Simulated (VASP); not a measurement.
# HfO2 (Fm-3m) in VASP: single point with r2SCAN+rVV10

Aim: the single point of HfO2 with r2SCAN+rVV10.

Program: VASP 6.6.1. These are calculated values, not measurements. Logs are shortened: lines on timing, memory, paths and dates and some standing lists are left out, and cuts for length are marked.

## 1. The cell of the first run

It takes space group Fm-3m (No. 225, cubic). The conventional cell has a = 5.047 Å, b = 5.047 Å, c = 5.047 Å, α = 90.00°, β = 90.00°, γ = 90.00°. Hf (site symmetry m-3m) has 8 O at 2.19 Å within 2.9 Å. Within 2.9 Å of O (site symmetry -43m) lie 4 Hf at 2.19 Å and 6 O at 2.52 Å.

## 2. Single point, r2SCAN+rVV10

File POSCAR:

```
HfO2
1.0
    0.0000000000      2.5237004626      2.5237004626
    2.5237004626      0.0000000000      2.5237004626
    2.5237004626      2.5237004626      0.0000000000
Hf O
1 2
Direct
    0.0000000000      0.0000000000      0.0000000000
    0.2500000000      0.2500000000      0.2500000000
    0.7500000000      0.7500000000      0.7500000000
```

File INCAR.step1:

```
PREC     = Accurate       # precision mode
ENCUT    = 660            # plane-wave cutoff, eV
ISMEAR   = 0              # smearing method
SIGMA    = 0.02           # smearing width, eV
LREAL    = False          # projectors in reciprocal space
LASPH    = True           # aspherical terms in the spheres
NELM     = 120            # most SCF steps
NBANDS   = 18             # bands
GGA      = PE             # functional
ALGO     = Normal         # electronic algorithm
EDIFF    = 1E-5           # SCF threshold, eV
LWAVE    = True           # write WAVECAR
LCHARG   = False          # write CHGCAR
GGA_COMPAT= False
```

File INCAR.step2:

```
PREC     = Accurate       # precision mode
ENCUT    = 660            # plane-wave cutoff, eV
EDIFF    = 1E-6           # SCF threshold, eV
ISMEAR   = 0              # smearing method
SIGMA    = 0.02           # smearing width, eV
LREAL    = False          # projectors in reciprocal space
LASPH    = True           # aspherical terms in the spheres
NELM     = 120            # most SCF steps
ALGO     = Normal         # electronic algorithm
ISIF     = 2              # what is computed and relaxed
LWAVE    = False          # write WAVECAR
LCHARG   = False          # write CHGCAR
METAGGA  = R2SCAN         # meta-GGA
LMIXTAU  = True         
LUSE_VDW = True         
IVDW_NL  = 2            
BPARAM   = 11.95        
CPARAM   = 0.0093       
NBANDS   = 18             # bands
ISTART   = 1            
GGA_COMPAT= False
```

File KPOINTS:

```
Automatic mesh
0
Gamma
  8 8 8
```

Potentials or basis: VASP PAW PBE potentials, release 64 (Hf_pv, O).

Launch:

```bash
$ cat potpaw_PBE.64/Hf_pv/POTCAR potpaw_PBE.64/O/POTCAR > POTCAR
$ cp INCAR.step1 INCAR
$ mpirun -np 1 vasp_std > vasp.out
$ cp INCAR.step2 INCAR
$ mpirun -np 1 vasp_std > vasp.out
```

OUTCAR:

```text
PREC = Accurate
   ENCUT = 660
   EDIFF = 1E-6
   ISMEAR = 0
   LREAL = False
   LASPH = True
   NELM = 120
   ISIF = 2
   METAGGA = R2SCAN
   IVDW_NL = 2
   BPARAM = 11.95
   ISTART = 1

 ion  position               nearest neighbor table
   1  0.000  0.000  0.000-   3 2.19   3 2.19   3 2.19   2 2.19   3 2.19   2 2.19   2 2.19   2 2.19

   2  0.250  0.250  0.250-   1 2.19   1 2.19   1 2.19   1 2.19
   3  0.750  0.750  0.750-   1 2.19   1 2.19   1 2.19   1 2.19

  LATTYP: Found a face centered cubic cell.
 ALAT       =     5.0474009252

  Lattice vectors:

 A1 = (   0.0000000000,   2.5237004626,   2.5237004626)
 A2 = (   2.5237004626,   0.0000000000,   2.5237004626)
 A3 = (   2.5237004626,   2.5237004626,   0.0000000000)

Analysis of symmetry for initial positions (statically):
=====================================================================
 Subroutine PRICEL returns:
 Original cell was already a primitive cell.

 Routine SETGRP: Setting up the symmetry group for a
 face centered cubic supercell.

 Subroutine GETGRP returns: Found 48 space group operations
 (whereof 48 operations were pure point group operations)
 out of a pool of 48 trial point group operations.

The static configuration has the point symmetry O_h .

Analysis of symmetry for dynamics (positions and initial velocities):
=====================================================================
 Subroutine PRICEL returns:
 Original cell was already a primitive cell.

 Routine SETGRP: Setting up the symmetry group for a
 face centered cubic supercell.

 Subroutine GETGRP returns: Found 48 space group operations
 (whereof 48 operations were pure point group operations)
 out of a pool of 48 trial point group operations.

The dynamic configuration has the point symmetry O_h .

 Subroutine INISYM returns: Found 48 space group operations
 (whereof 48 operations are pure point group operations),
 and found     1 'primitive' translations

----------------------------------------------------------------------------------------

                                     Primitive cell

  volume of cell :      32.1472

  direct lattice vectors                    reciprocal lattice vectors
     0.000000000  2.523700463  2.523700463    -0.198121769  0.198121769  0.198121769
     2.523700463  0.000000000  2.523700463     0.198121769 -0.198121769  0.198121769
     2.523700463  2.523700463  0.000000000     0.198121769  0.198121769 -0.198121769

  length of vectors
     3.569051422  3.569051422  3.569051422     0.343156970  0.343156970  0.343156970

  position of ions in fractional coordinates (direct lattice)
     0.000000000  0.000000000  0.000000000
     0.250000000  0.250000000  0.250000000
     0.750000000  0.750000000  0.750000000

  ion indices of the primitive-cell ions
   primitive index   ion index
                 1           1
                 2           2
                 3           3

----------------------------------------------------------------------------------------

 KPOINTS: Automatic mesh

Automatic generation of k-mesh.
 Grid dimensions read from file:
 generate k-points for:    8    8    8

 Generating k-lattice:

  Cartesian coordinates                     Fractional coordinates (reciprocal lattice)
    -0.024765221  0.024765221  0.024765221     0.125000000  0.000000000  0.000000000
     0.024765221 -0.024765221  0.024765221     0.000000000  0.125000000  0.000000000
     0.024765221  0.024765221 -0.024765221     0.000000000  0.000000000  0.125000000

  Length of vectors
     0.042894621  0.042894621  0.042894621

  Shift w.r.t. Gamma in fractional coordinates (k-lattice)
     0.000000000  0.000000000  0.000000000

 Subroutine IBZKPT returns following result:
 ===========================================

 Found     29 irreducible k-points:

 Following reciprocal coordinates:
            Coordinates               Weight
  0.000000  0.000000  0.000000      1.000000
  0.125000  0.000000  0.000000      8.000000
  0.250000  0.000000  0.000000      8.000000
  0.375000  0.000000  0.000000      8.000000
  0.500000  0.000000  0.000000      4.000000
  0.125000  0.125000  0.000000      6.000000
[... 16 lines left out ...]
  0.500000  0.250000  0.125000     48.000000
 -0.375000  0.250000  0.125000     24.000000
 [... further k-points ...]
   k-points           NKPTS =     29   k-points in BZ     NKDIM =     29   number of bands    NBANDS=     18
   number of dos      NEDOS =    301   number of ions     NIONS =      3
   total plane-waves  NPLWV =  27000
   dimension x,y,z NGX =    30 NGY =   30 NGZ =   30
   dimension x,y,z NGXF=    60 NGYF=   60 NGZF=   60
   ions per type =               1   2
   NGX,Y,Z   is equivalent  to a cutoff of  13.97, 13.97, 13.97 a.u.
   NGXF,Y,Z  is equivalent  to a cutoff of  27.95, 27.95, 27.95 a.u.
 SYSTEM =  unknown system
   PREC   = accura    normal or accurate (medium, high low for compatibility)
   ISTART =      1    job   : 0-new  1-cont  2-samecut
   ICHARG =      0    charge: 1-file 2-atom 10-const
   ISPIN  =      1    spin polarized calculation?
   LNONCOLLINEAR =      F non collinear calculations
   LSORBIT =      F    spin-orbit coupling
   LASPH  =      T    aspherical Exc in radial PAW
   ENCUT  =  660.0 eV  48.51 Ry    6.96 a.u.   7.48  7.48  7.48*2*pi/ulx,y,z
   NELM   =    120;   NELMIN=  2; NELMDL=  0     # of ELM steps
   EDIFF  = 0.1E-05   stopping-criterion for ELM
   LREAL  =      F    real-space projection
   EDIFFG = 0.1E-04   stopping-criterion for IOM
   NSW    =      0    number of steps for IOM
   IBRION =     -1    ionic relax: 0-MD 1-quasi-New 2-CG
   NFREE  =      0    steps in history (QN), initial steepest desc. (CG)
   ISIF   =      2    stress and relaxation
   ISYM   =      2    0-nonsym 1-usesym 2-fastsym
   POTIM  = 0.5000    time-step for ionic-motion
   TEBEG  =    0.0;   TEEND  =   0.0 temperature during run
   PSTRESS=    0.0 pullay stress
   NELECT =      22.0000    total number of electrons
   NUPDOWN=      -1.0000    fix difference up-down
   EMIN   =  10.00;   EMAX   =-10.00  energy-range for DOS
   EFERMI =   0.00;   METHOD = LEGACY
   ISMEAR =     0;   SIGMA  =   0.02  broadening in eV -4-tet -1-fermi 0-gaus
   EFERMI_NEDOS =   21; number of points for ismear=-14 and -15
   IALGO  =     38    algorithm
   IMIX   =      4    mixing-type and parameters
     AMIX     =   0.40;   BMIX     =  1.00
     AMIX_MAG =   1.60;   BMIX_MAG =  1.00
  volume/ion in A,a.u.               =      10.72        72.31
  Fermi-wavevector in a.u.,A,eV,Ry     =   1.442673  2.726257 28.317881  2.081306
  Thomas-Fermi vector in A             =   2.561167
   LORBIT       =      0    0 simple, 1 ext, 2 COOP (PROOUT), +10 PAW based schemes
   METAGGA = R2SCAN    functional components
   LHFCALC =     F    Hartree Fock is set to
   AEXX    =    0.0000 exact exchange contribution
   IVDW_NL    =     2    kernel type
   BPARAM     =11.9500
   IVDW    =     0    specifies the selected vdW correction
   LEPSILON=     F    determine dielectric tensor
   LRPA    =     F    only Hartree local field effects (RPA)
 non-spin polarized calculation
 Gauss-broadening in eV      SIGMA  =   0.02
  energy-cutoff  :      660.00
  volume of cell :       32.15
 maximum number of plane-waves:      1254
 NGX is ok and might be reduce to    30
   NGX = 15   NGY = 15   NGZ = 15

 number of electron      21.9999999 magnetization

 Free energy of the ion-electron system (eV)
  ---------------------------------------------------
  ext. energy  EPLUGINS =         0.00000000
  ---------------------------------------------------
  free energy    TOTEN  =       -68.08231153 eV

  energy without entropy =      -68.08231153  energy(sigma->0) =      -68.08231153

 E-fermi :   4.2158     XC(G=0): -12.7128

 val. band max:        4.0091370997   @ k =   0.5000   0.5000   0.0000
 cond. band min:       8.3102141538   @ k =   0.5000   0.5000   0.0000
 fundamental gap:      4.3010770541
 Fermi energy:         4.2157980169

 k-point     1 :       0.0000    0.0000    0.0000
  band No.  band energies     occupation
      1     -26.5540      2.00000
      2     -26.5540      2.00000
      3     -26.5540      2.00000
      4     -15.8080      2.00000
      5     -12.7321      2.00000
      6      -1.5221      2.00000
[... 10 lines left out ...]
     17      15.1955      0.00000
     18      16.7950      0.00000

 k-point     2 :       0.1250    0.0000    0.0000
  band No.  band energies     occupation
      1     -26.6285      2.00000
      2     -26.5617      2.00000
      3     -26.5617      2.00000
      4     -15.5920      2.00000
      5     -12.9044      2.00000
      6      -1.3665      2.00000
[... 10 lines left out ...]
     17      14.9096      0.00000
     18      16.7937      0.00000

 k-point     3 :       0.2500    0.0000    0.0000
  band No.  band energies     occupation
      1     -26.8005      2.00000
      2     -26.5804      2.00000
      3     -26.5804      2.00000
      4     -15.0856      2.00000
      5     -13.2507      2.00000
      6      -0.9799      2.00000
[... 10 lines left out ...]
     17      14.4092      0.00000
     18      16.7873      0.00000

 k-point     4 :       0.3750    0.0000    0.0000
  band No.  band energies     occupation
      1     -26.9628      2.00000
      2     -26.5989      2.00000
      3     -26.5989      2.00000
      4     -14.6665      2.00000
      5     -13.4372      2.00000
      6      -0.5898      2.00000
[... 375 lines left out ...]
      4     -14.6495      2.00000
      5     -13.5141      2.00000
      6      -0.9897      2.00000
[... 10 lines left out ...]
     17      14.6296      0.00000
     18      16.7895      0.00000

 k-point    23 :       0.5000    0.2500    0.1250
  band No.  band energies     occupation
      1     -26.9323      2.00000
      2     -26.7190      2.00000
      3     -26.6252      2.00000
      4     -14.2674      2.00000
      5     -13.6608      2.00000
      6      -0.9849      2.00000
[... 10 lines left out ...]
     17      15.4719      0.00000
     18      16.7867      0.00000

 k-point    24 :      -0.3750    0.2500    0.1250
  band No.  band energies     occupation
      1     -26.9625      2.00000
      2     -26.7441      2.00000
      3     -26.6355      2.00000
      4     -14.1938      2.00000
      5     -13.6208      2.00000
      6      -0.9875      2.00000
[... 10 lines left out ...]
     17      15.5814      0.00000
     18      16.7852      0.00000

 [... further k-points ...]

------------------------ aborting loop because EDIFF is reached ----------------------------------------

  FORCE on cell =-STRESS in cart. coord.  units (eV):
  Direction    XX          YY          ZZ          XY          YZ          ZX
  --------------------------------------------------------------------------------------
  -------------------------------------------------------------------------------------
  Total       -0.7995170     -0.7995170     -0.7995170      0.0000000      0.0000000      0.0000000
  in kB      -39.8469295    -39.8469295    -39.8469295      0.0000000      0.0000000      0.0000000
  external PRESSURE =     -39.8469295 kB  Pullay stress =       0.0000000 kB

 VOLUME and BASIS-vectors are now :
 -----------------------------------------------------------------------------
  energy-cutoff  :      660.00
  volume of cell :       32.15
      direct lattice vectors                 reciprocal lattice vectors
     0.000000000  2.523700463  2.523700463    -0.198121769  0.198121769  0.198121769
     2.523700463  0.000000000  2.523700463     0.198121769 -0.198121769  0.198121769
     2.523700463  2.523700463  0.000000000     0.198121769  0.198121769 -0.198121769

 POSITION                                       TOTAL-FORCE (eV/Angst)
 -----------------------------------------------------------------------------------
      0.00000      0.00000      0.00000         0.000000      0.000000      0.000000
      1.26185      1.26185      1.26185         0.000000     -0.000000     -0.000000
      3.78555      3.78555      3.78555        -0.000000      0.000000      0.000000
 -----------------------------------------------------------------------------------
    total drift:                                0.000000     -0.000000      0.000000

  FREE ENERGIE OF THE ION-ELECTRON SYSTEM (eV)
  ---------------------------------------------------
  free  energy   TOTEN  =       -68.0823115310 eV

  energy  without entropy=      -68.0823115310  energy(sigma->0) =      -68.08231153
```

Wall time 3 min (1 thread of Intel Xeon (Emerald Rapids), shared host); peak memory 0.29 GiB.

What came out:

| Quantity | Value |
| --- | --- |
| Free energy | -68.0823 eV |
| Pressure | -4.0 GPa |
| Band gap on the k mesh | 4.30 eV |

Levels at points of the mesh, in eV from the valence-band top:
| k point | band 9 | band 10 | band 11 | band 12 | band 13 | band 14 |
| --- | --- | --- | --- | --- | --- | --- |
| (0.00, 0.00, 0.00) | -0.65 | -0.65 | -0.65 | 4.43 | 4.43 | 6.48 |
| (0.50, 0.00, 0.00) | -2.85 | -1.91 | -1.91 | 5.14 | 5.14 | 7.63 |
| (0.50, 0.50, 0.00) | -1.58 | -1.58 | 0.00 | 4.30 | 6.08 | 7.30 |

Caveat: the cell stands under tension; the PAW data sets were made with another functional, which shifts forces and pressure a little; spin-orbit coupling is left out, which moves the levels of the heavy elements. A k mesh can miss the band edges.
